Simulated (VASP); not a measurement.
# B6N (P6/mmm) in VASP: a series of runs

Runs on B6N. Level: PBE. Tasks: single point.

Program: VASP 6.6.1. These are calculated values, not measurements. Logs are shortened: lines on timing, memory, paths and dates and some standing lists are left out, and cuts for length are marked.

### 1 The cell of the first run

The structure is hexagonal, space group P6/mmm (No. 191). Conventional cell: a = 3.001 Å, b = 3.001 Å, c = 6.463 Å, α = 90.00°, β = 90.00°, γ = 120.00°. Within 1.8 Å of B (site symmetry 6mm) lie 1 N at 1.34 Å. B (site symmetry 3m) has 7 B at 1.73 to 1.99 Å within 2.3 Å. N (site symmetry 6/mmm) has 2 B at 1.34 Å within 1.8 Å.

The cell was generated, and may not be a known phase.

### 2 Single point, PBE

INCAR

```
SYSTEM = B6N
PREC     = Accurate       ! precision mode
ENCUT    = 600            ! plane-wave cutoff, eV
EDIFF    = 1E-6           ! SCF threshold, eV
ISMEAR   = 0              ! smearing method
SIGMA    = 0.1            ! smearing width, eV
LREAL    = .FALSE.        ! projectors in reciprocal space
LASPH    = .TRUE.         ! aspherical terms in the spheres
NELM     = 120            ! most SCF steps
ALGO     = Normal         ! electronic algorithm
ISIF     = 2              ! what is computed and relaxed
LWAVE    = .FALSE.        ! write WAVECAR
LCHARG   = .FALSE.        ! write CHGCAR
GGA      = PE             ! functional
NBANDS   = 20             ! bands
GGA_COMPAT= .FALSE.
```

KPOINTS

```
regular mesh
0
G
  6 6 4
  0 0 0
```

POSCAR

```
B6N
1.0
    3.0007002893      0.0000000000      0.0000000000
   -1.5003501446      2.5986826796      0.0000000000
    0.0000000000      0.0000000000      6.4626721212
B N
6 1
Direct
    0.0000000000      0.0000000000      0.7922538170
    0.0000000000      0.0000000000      0.2077461830
    0.3333333333      0.6666666667      0.6420180568
    0.3333333333      0.6666666667      0.3579819432
    0.6666666667      0.3333333333      0.3579819432
    0.6666666667      0.3333333333      0.6420180568
    0.0000000000      0.0000000000      0.0000000000
```

Potentials or basis: VASP PAW PBE potentials, release 64 (B, N).

On the command line:

```sh
> cat potpaw_PBE.64/B/POTCAR potpaw_PBE.64/N/POTCAR > POTCAR
> mpirun -np 1 vasp_std > vasp.out
```

OUTCAR:

```text
SYSTEM = B6N
   PREC = Accurate
   ENCUT = 600
   EDIFF = 1E-6
   ISMEAR = 0
   LREAL = .FALSE.
   LASPH = .TRUE.
   NELM = 120
   ISIF = 2
   GGA = PE

 ion  position               nearest neighbor table
   1  0.000  0.000  0.792-   7 1.34   6 1.99   3 1.99   3 1.99   6 1.99   6 1.99   3 1.99
   2  0.000  0.000  0.208-   7 1.34   5 1.99   4 1.99   4 1.99   5 1.99   5 1.99   4 1.99
   3  0.333  0.667  0.642-   6 1.73   6 1.73   6 1.73   4 1.84   1 1.99   1 1.99   1 1.99
   4  0.333  0.667  0.358-   5 1.73   5 1.73   5 1.73   3 1.84   2 1.99   2 1.99   2 1.99
   5  0.667  0.333  0.358-   4 1.73   4 1.73   4 1.73   6 1.84   2 1.99   2 1.99   2 1.99
   6  0.667  0.333  0.642-   3 1.73   3 1.73   3 1.73   5 1.84   1 1.99   1 1.99   1 1.99
   7  0.000  0.000  0.000-   1 1.34   2 1.34

  LATTYP: Found a hexagonal cell.
 ALAT       =     3.0007002893
 C/A-ratio  =     2.1537212977

  Lattice vectors:

 A1 = (   3.0007002893,   0.0000000000,   0.0000000000)
 A2 = (  -1.5003501446,   2.5986826796,   0.0000000000)
 A3 = (   0.0000000000,   0.0000000000,   6.4626721212)

Analysis of symmetry for initial positions (statically):
=====================================================================
 Subroutine PRICEL returns:
 Original cell was already a primitive cell.

 Routine SETGRP: Setting up the symmetry group for a
 hexagonal supercell.

 Subroutine GETGRP returns: Found 24 space group operations
 (whereof 24 operations were pure point group operations)
 out of a pool of 24 trial point group operations.

The static configuration has the point symmetry D_6h.

Analysis of symmetry for dynamics (positions and initial velocities):
=====================================================================
 Subroutine PRICEL returns:
 Original cell was already a primitive cell.

 Routine SETGRP: Setting up the symmetry group for a
 hexagonal supercell.

 Subroutine GETGRP returns: Found 24 space group operations
 (whereof 24 operations were pure point group operations)
 out of a pool of 24 trial point group operations.

The dynamic configuration has the point symmetry D_6h.

 Subroutine INISYM returns: Found 24 space group operations
 (whereof 24 operations are pure point group operations),
 and found     1 'primitive' translations

----------------------------------------------------------------------------------------

                                     Primitive cell

  volume of cell :      50.3951

  direct lattice vectors                    reciprocal lattice vectors
     3.000700289  0.000000000  0.000000000     0.333255542  0.192405177  0.000000000
    -1.500350145  2.598682680  0.000000000     0.000000000  0.384810353  0.000000000
     0.000000000  0.000000000  6.462672121     0.000000000  0.000000000  0.154734757

  length of vectors
     3.000700289  3.000700289  6.462672121     0.384810353  0.384810353  0.154734757

  position of ions in fractional coordinates (direct lattice)
     0.000000000  0.000000000  0.792253817
     0.000000000  0.000000000  0.207746183
     0.333333333  0.666666667  0.642018057
     0.333333333  0.666666667  0.357981943
     0.666666667  0.333333333  0.357981943
     0.666666667  0.333333333  0.642018057
     0.000000000  0.000000000  0.000000000

  ion indices of the primitive-cell ions
   primitive index   ion index
                 1           1
                 2           2
                 3           3
                 4           4
                 5           5
                 6           6
                 7           7

----------------------------------------------------------------------------------------

 KPOINTS: regular mesh

Automatic generation of k-mesh.
 Grid dimensions read from file:
 generate k-points for:    6    6    4

 Generating k-lattice:

  Cartesian coordinates                     Fractional coordinates (reciprocal lattice)
     0.055542590  0.032067529  0.000000000     0.166666667 -0.000000000  0.000000000
     0.000000000  0.064135059  0.000000000     0.000000000  0.166666667  0.000000000
     0.000000000  0.000000000  0.038683689     0.000000000  0.000000000  0.250000000

  Length of vectors
     0.064135059  0.064135059  0.038683689

  Shift w.r.t. Gamma in fractional coordinates (k-lattice)
     0.000000000  0.000000000  0.000000000

 Subroutine IBZKPT returns following result:
 ===========================================

 Found     21 irreducible k-points:

 Following reciprocal coordinates:
            Coordinates               Weight
  0.000000  0.000000  0.000000      1.000000
  0.166667  0.000000  0.000000      6.000000
  0.333333  0.000000  0.000000      6.000000
  0.500000  0.000000  0.000000      3.000000
  0.166667  0.166667  0.000000      6.000000
  0.333333  0.166667  0.000000     12.000000
[... 13 lines left out ...]
  0.333333  0.166667  0.500000     12.000000
  0.333333  0.333333  0.500000      2.000000
   k-points           NKPTS =     21   k-points in BZ     NKDIM =     21   number of bands    NBANDS=     20
   number of dos      NEDOS =    301   number of ions     NIONS =      7
   total plane-waves  NPLWV =  31104
   dimension x,y,z NGX =    24 NGY =   24 NGZ =   54
   dimension x,y,z NGXF=    48 NGYF=   48 NGZF=  108
   ions per type =               6   1
   NGX,Y,Z   is equivalent  to a cutoff of  13.30, 13.30, 13.89 a.u.
   NGXF,Y,Z  is equivalent  to a cutoff of  26.59, 26.59, 27.78 a.u.
 SYSTEM =  B6N
   PREC   = accura    normal or accurate (medium, high low for compatibility)
   ISTART =      0    job   : 0-new  1-cont  2-samecut
   ICHARG =      2    charge: 1-file 2-atom 10-const
   ISPIN  =      1    spin polarized calculation?
   LNONCOLLINEAR =      F non collinear calculations
   LSORBIT =      F    spin-orbit coupling
   LASPH  =      T    aspherical Exc in radial PAW
   ENCUT  =  600.0 eV  44.10 Ry    6.64 a.u.   5.99  5.99 12.91*2*pi/ulx,y,z
   NELM   =    120;   NELMIN=  2; NELMDL= -5     # of ELM steps
   EDIFF  = 0.1E-05   stopping-criterion for ELM
   LREAL  =      F    real-space projection
[... 7 lines left out ...]
   TEBEG  =    0.0;   TEEND  =   0.0 temperature during run
   PSTRESS=    0.0 pullay stress
   NELECT =      23.0000    total number of electrons
   NUPDOWN=      -1.0000    fix difference up-down
   EMIN   =  10.00;   EMAX   =-10.00  energy-range for DOS
   EFERMI =   0.00;   METHOD = LEGACY
   ISMEAR =     0;   SIGMA  =   0.10  broadening in eV -4-tet -1-fermi 0-gaus
   EFERMI_NEDOS =   21; number of points for ismear=-14 and -15
   IALGO  =     38    algorithm
   IMIX   =      4    mixing-type and parameters
     AMIX     =   0.40;   BMIX     =  1.00
     AMIX_MAG =   1.60;   BMIX_MAG =  1.00
  volume/ion in A,a.u.               =       7.20        48.58
  Fermi-wavevector in a.u.,A,eV,Ry     =   1.260438  2.381882 21.615625  1.588704
  Thomas-Fermi vector in A             =   2.393947
   LORBIT       =      0    0 simple, 1 ext, 2 COOP (PROOUT), +10 PAW based schemes
   GGA     = PE    functional components
   LHFCALC =     F    Hartree Fock is set to
   AEXX    =    0.0000 exact exchange contribution
   IVDW    =     0    specifies the selected vdW correction
   LEPSILON=     F    determine dielectric tensor
   LRPA    =     F    only Hartree local field effects (RPA)
 non-spin polarized calculation
 Gauss-broadening in eV      SIGMA  =   0.10
  energy-cutoff  :      600.00
  volume of cell :       50.40
 maximum number of plane-waves:      1710
 NGX is ok and might be reduce to    24

 number of electron      22.9999999 magnetization

 Free energy of the ion-electron system (eV)
  ---------------------------------------------------
  ext. energy  EPLUGINS =         0.00000000
  ---------------------------------------------------
  free energy    TOTEN  =       -46.98694091 eV

  energy without entropy =      -46.98393843  energy(sigma->0) =      -46.98543967

 E-fermi :   6.4710     XC(G=0): -11.6542

 val. band max:        6.4209365621   @ k =   0.0000   0.0000   0.0000
 cond. band min:       6.6838136647   @ k =   0.3333   0.1667   0.0000
 fundamental gap:      0.2628771026
 Fermi energy:         6.4710235392

 k-point     1 :       0.0000    0.0000    0.0000
  band No.  band energies     occupation
      1     -10.9698      2.00000
      2      -8.9813      2.00000
      3      -7.7605      2.00000
      4      -1.4161      2.00000
      5      -1.1087      2.00000
      6       3.8714      2.00000
[... 12 lines left out ...]
     19      15.0542      0.00000
     20      15.0652      0.00000

 k-point     2 :       0.1667    0.0000    0.0000
  band No.  band energies     occupation
      1     -10.6037      2.00000
      2      -8.6487      2.00000
      3      -7.3020      2.00000
      4      -1.3022      2.00000
      5      -0.8476      2.00000
      6       0.9904      2.00000
[... 12 lines left out ...]
     19      15.0117      0.00000
     20      15.0940      0.00000

 k-point     3 :       0.3333    0.0000    0.0000
  band No.  band energies     occupation
      1      -9.7264      2.00000
      2      -7.6329      2.00000
      3      -5.9454      2.00000
      4      -2.6544      2.00000
      5      -1.2997      2.00000
      6      -0.3787      2.00000
[... 12 lines left out ...]
     19      14.3236      0.00000
     20      17.2553      0.00000

 k-point     4 :       0.5000    0.0000    0.0000
  band No.  band energies     occupation
      1      -9.2021      2.00000
      2      -5.9572      2.00000
      3      -5.3704      2.00000
      4      -4.1347      2.00000
      5      -3.2034      2.00000
      6      -0.6188      2.00000
[... 360 lines left out ...]
 k-point    20 :       0.3333    0.1667    0.5000
  band No.  band energies     occupation
      1      -9.1962      2.00000
      2      -6.7715      2.00000
      3      -4.0712      2.00000
      4      -4.0331      2.00000
      5      -2.0531      2.00000
      6      -1.8227      2.00000
[... 12 lines left out ...]
     19      15.7612      0.00000
     20      15.8801      0.00000

 k-point    21 :       0.3333    0.3333    0.5000
  band No.  band energies     occupation
      1      -8.9967      2.00000
      2      -4.5541      2.00000
      3      -4.5541      2.00000
      4      -4.4433      2.00000
      5      -2.3862      2.00000
      6      -2.3862      2.00000
[... 12 lines left out ...]
     19      15.4679      0.00000
     20      15.6644      0.00000

------------------------ aborting loop because EDIFF is reached ----------------------------------------

  FORCE on cell =-STRESS in cart. coord.  units (eV):
  Direction    XX          YY          ZZ          XY          YZ          ZX
  --------------------------------------------------------------------------------------
  -------------------------------------------------------------------------------------
  Total        0.2571294      0.2571294     -0.0803048      0.0000000     -0.0000000      0.0000000
  in kB        8.1747471      8.1747471     -2.5530795      0.0000000     -0.0000000      0.0000000
  external PRESSURE =       4.5988049 kB  Pullay stress =       0.0000000 kB

 VOLUME and BASIS-vectors are now :
 -----------------------------------------------------------------------------
  energy-cutoff  :      600.00
  volume of cell :       50.40
      direct lattice vectors                 reciprocal lattice vectors
     3.000700289  0.000000000  0.000000000     0.333255542  0.192405177  0.000000000
    -1.500350145  2.598682680  0.000000000     0.000000000  0.384810353  0.000000000
     0.000000000  0.000000000  6.462672121     0.000000000  0.000000000  0.154734757

 POSITION                                       TOTAL-FORCE (eV/Angst)
 -----------------------------------------------------------------------------------
      0.00000      0.00000      5.12008        -0.000000     -0.000000      0.038943
      0.00000      0.00000      1.34260        -0.000000      0.000000     -0.038943
     -0.00000      1.73246      4.14915         0.000000     -0.000000      0.098429
     -0.00000      1.73246      2.31352        -0.000000     -0.000000     -0.098429
      1.50035      0.86623      2.31352         0.000000      0.000000     -0.098429
      1.50035      0.86623      4.14915         0.000000      0.000000      0.098429
      0.00000      0.00000      0.00000         0.000000      0.000000      0.000000
 -----------------------------------------------------------------------------------
    total drift:                               -0.000000      0.000000     -0.000000

  FREE ENERGIE OF THE ION-ELECTRON SYSTEM (eV)
  ---------------------------------------------------
  free  energy   TOTEN  =       -46.9869409118 eV

  energy  without entropy=      -46.9839384315  energy(sigma->0) =      -46.98543967
```

Wall time 16 s (1 thread of Intel Xeon (Emerald Rapids), shared host); peak memory 0.18 GiB.

Results:

| Property | Result |
| --- | --- |
| Free energy | -46.9869 eV |
| Pressure | 0.5 GPa |
| Largest force | 0.098 eV/Å |
| Band gap on the k mesh | zero (an odd number of electrons rules out a gap without spin polarisation) |

Forces on the atoms (eV/Å):
```
B    0.000  0.000  0.039
B    0.000  0.000 -0.039
B    0.000  0.000  0.098
B    0.000  0.000 -0.098
B    0.000  0.000 -0.098
B    0.000  0.000  0.098
N    0.000  0.000  0.000
```

Caveat: the k points lie up to 0.40 Å⁻¹ apart, too coarse for converged energies and pressures of a metal; an odd number of electrons without spin polarisation forces a metal; a magnetic or distorted state may lie lower.

### 3 Single point, PBE

This run uses another cell than the first one, of 12.07 Å³/atom.

INCAR

```
SYSTEM = B6N
PREC     = Accurate       ! precision mode
ENCUT    = 600            ! plane-wave cutoff, eV
EDIFF    = 1E-6           ! SCF threshold, eV
ISMEAR   = 0              ! smearing method
SIGMA    = 0.2            ! smearing width, eV
LREAL    = .False.        ! projectors in reciprocal space
LASPH    = .True.         ! aspherical terms in the spheres
NELM     = 120            ! most SCF steps
ALGO     = Normal         ! electronic algorithm
ISIF     = 2              ! what is computed and relaxed
LWAVE    = .False.        ! write WAVECAR
LCHARG   = .True.         ! write CHGCAR
GGA      = PE             ! functional
LELF     = .True.         ! ELF
LVHAR    = .True.       
NBANDS   = 20             ! bands
GGA_COMPAT= .False.
```

KPOINTS

```
Automatic mesh
0
Gamma
  5 5 4
  0 0 0
```

POSCAR

```
B6N
1.0
    4.8267519215      0.0000000036      0.0000000000
   -2.4133759638      4.1800897800      0.0000000000
    0.0000000000      0.0000000000      4.1863742517
B N
6 1
Direct
    0.7825851872      0.5651703743      0.5000000000
    0.4348296257      0.2174148128      0.5000000000
    0.7825851872      0.2174148128      0.5000000000
    0.2174148128      0.4348296257      0.5000000000
    0.5651703743      0.7825851872      0.5000000000
    0.2174148128      0.7825851872      0.5000000000
    0.0000000000      0.0000000000      0.5000000000
```

Potentials or basis: VASP PAW PBE potentials, release 64 (B, N).

On the command line:

```sh
> cat potpaw_PBE.64/B/POTCAR potpaw_PBE.64/N/POTCAR > POTCAR
> mpirun -np 1 vasp_std > vasp.out
```

Wall time 72 s (1 thread of Intel Xeon 8481C, shared host); peak memory 0.23 GiB.

The run converged. Its results:

- Free energy: -38.1450 eV
- Pressure: 0.0 GPa
- Largest force: 0.006 eV/Å
- Band gap on the k mesh: zero (an odd number of electrons rules out a gap without spin polarisation)

Forces on the atoms (eV/Å):
```
B    0.000 -0.006  0.000
B    0.005  0.003  0.000
B   -0.005  0.003  0.000
B    0.000  0.006  0.000
B   -0.005 -0.003  0.000
B    0.005 -0.003  0.000
N    0.000  0.000  0.000
```

Stress tensor (GPa, compression positive):
```
-0.10  0.00  0.00
 0.00 -0.10  0.00
 0.00  0.00  0.11
```

Levels at points of the mesh, in eV from the Fermi level:
```csv
k point,band 10,band 11,band 12,band 13,band 14,band 15
"(0.00, 0.00, 0.00)",-0.10,1.34,2.75,2.75,2.81,3.39
"(0.00, 0.00, 0.50)",0.12,0.66,1.98,1.98,2.83,3.02
```

Caveat: the k points lie up to 0.38 Å⁻¹ apart, too coarse for converged energies and pressures of a metal; this functional lacks dispersion, which binds layers or chains, so the pressure and a relaxed spacing across them are unreliable; an odd number of electrons without spin polarisation forces a metal; a magnetic or distorted state may lie lower.

The gap in the log of VASP goes by the Fermi energy; the results here count the filled bands.